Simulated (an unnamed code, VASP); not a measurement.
# Y3PO6: VASP beside the unnamed code

Contents of INCAR:

```
SYSTEM = Y3PO6
ALGO = Normal
EDIFF = 1E-6
EDIFFG = -0.01
ENCUT = 600
GGA = PE
IBRION = 2
ISIF = 3
ISMEAR = 0
LASPH = .TRUE.
LCHARG = .FALSE.
LREAL = .FALSE.
LWAVE = .FALSE.
NELM = 60
NSW = 100
PREC = Accurate
SIGMA = 0.1
```

File KPOINTS:

```
k-points
0
G
  8 8 8
  0 0 0
```

The input POSCAR:

```
Y3PO6
1.0
    0.0000000000      3.9055011536      3.9055011536
    3.9055011536      0.0000000000      3.9055011536
    3.9055011536      3.9055011536      0.0000000000
Y P O
3 1 6
Direct
    0.2500000000      0.2500000000      0.2500000000
    0.7500000000      0.7500000000      0.7500000000
    0.5000000000      0.5000000000      0.5000000000
    0.0000000000      0.0000000000      0.0000000000
    0.7801848745      0.2198151255      0.2198151255
    0.2198151255      0.7801848745      0.7801848745
    0.2198151255      0.7801848745      0.2198151255
    0.7801848745      0.2198151255      0.7801848745
    0.2198151255      0.2198151255      0.7801848745
    0.7801848745      0.7801848745      0.2198151255
```

Input for the unnamed code:

```yaml
crystal:
  lattice:
    - [0.0, 3.9055011536, 3.9055011536]
    - [3.9055011536, 0.0, 3.9055011536]
    - [3.9055011536, 3.9055011536, 0.0]
  atoms:
    - { symbol: "Y", position: [0.25, 0.25, 0.25] }
    - { symbol: "Y", position: [0.75, 0.75, 0.75] }
    - { symbol: "Y", position: [0.5, 0.5, 0.5] }
    - { symbol: P, position: [0.0, 0.0, 0.0] }
    - { symbol: O, position: [0.7801848745, 0.2198151255, 0.2198151255] }
    - { symbol: O, position: [0.2198151255, 0.7801848745, 0.7801848745] }
    - { symbol: O, position: [0.2198151255, 0.7801848745, 0.2198151255] }
    - { symbol: O, position: [0.7801848745, 0.2198151255, 0.7801848745] }
    - { symbol: O, position: [0.2198151255, 0.2198151255, 0.7801848745] }
    - { symbol: O, position: [0.7801848745, 0.7801848745, 0.2198151255] }
basis:
  ecutwfc: 420
kpoints:
  mp_grid: { grid: [8, 8, 8] }
hamiltonian:
  xc: pbe
scf:
  occupations: { method: gaussian, width: 0.1 }
output:
  forces: true
  stress: true
  eigenvalues: true
  write_density: true
  write_potential: true
  elf: true
  volumetric_format: npy
relax:
  adjacent_minimum: "off"
  f_tol: 0.01
  max_steps: 80
  cell: { stress_tol: 0.05 }
```

Change from the starting cell: species swapped into the Rb3TmF6 type (Fm-3m, No. 225).

Alike in both runs: task relaxation of cell and atoms; functional PBE; k mesh 8 × 8 × 8; occupations gaussian, width 0.1 eV; no spin polarisation.

|  | VASP | unnamed code |
| --- | --- | --- |
| version | VASP 6.6.1 | unnamed code |
| potentials or method | VASP PAW PBE potentials, release 64 (Y_sv, P, O) | scalar-relativistic, plane waves, PAW |
| plane-wave cutoff (eV) | 600 | 420 |
| valence electrons in the cell | 74 | 74 |

|  | VASP | unnamed code | unnamed code less VASP |
| --- | --- | --- | --- |
| gap on the k mesh at the Fermi level, each at its own relaxed structure (eV) | none | none | - |
| relaxed volume (Å³/atom) | 11.89 | 11.92 | +0.032 |
| relaxed length of the cell vector where the two differ most in proportion (Å) | 5.520 | 5.525 | +0.0049 |

A gap of «none» marks a metal or a gap that the smearing closes.

Run times:

|  | VASP | unnamed code |
| --- | --- | --- |
| wall time | not given | 22 s |
| run on | 1 core | 1 thread |
| processor | Intel Xeon Platinum 8488C (Sapphire Rapids) | AMD EPYC 9R14 (Zen 4) |
| launch command | `mpirun -np 1 vasp_std > vasp.out` | `dft run input.yaml --threads 1 --pin off --max-ram 2048MiB --backend cpu --events-out ev --progress --plain --runs-dir out` |

Each time is that of a single run on a host shared with other jobs, which can slow it. The unnamed code's time covers its whole relaxation, of 4 steps. The unnamed code was a development build. These times show the scale of the cost.
